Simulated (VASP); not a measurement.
Input of a VASP 6.6.1 run:

File INCAR:

```
PREC = Accurate
ENCUT = 600
EDIFF = 1E-6
ISMEAR = 0
SIGMA = 0.1
LREAL = F
LASPH = T
NELM = 80
ALGO = Normal
ISIF = 4
LWAVE = F
LCHARG = F
GGA = PE
IBRION = 2
NSW = 50
EDIFFG = -0.01
```

The input KPOINTS:

```
Automatic mesh
0
Gamma
  8 8 10
```

The input POSCAR:

```
SrZrO2
1.0
    4.2777040386      0.0000000000      0.0000000000
    0.0000000000      4.2777040386      0.0000000000
    0.0000000000      0.0000000000      3.7779461744
Sr Zr O
1 1 2
Direct
    0.5000000000      0.5000000000      0.5000000000
    0.0000000000      0.0000000000      0.0000000000
    0.5000000000      0.0000000000      1.0000000000
    0.0000000000      0.5000000000      0.0000000000
```

Potentials or basis: VASP PAW PBE potentials, release 64 (Sr_sv, Zr_sv, O).

Run with:

```bash
$ cat potpaw_PBE.64/Sr_sv/POTCAR potpaw_PBE.64/Zr_sv/POTCAR potpaw_PBE.64/O/POTCAR > POTCAR
$ mpirun -np 1 vasp_std > vasp.out
```

(1) What does it give for the band gap on the k mesh?

Results:

(1) zero (bands 17 and 18 overlap by 0.27 eV).

Time and hardware: the PBE cell relaxation behind this (4 atoms in its input) took 6.6 min (wall time) on one MPI rank of Intel Xeon 8259CL. The host was shared with other jobs.
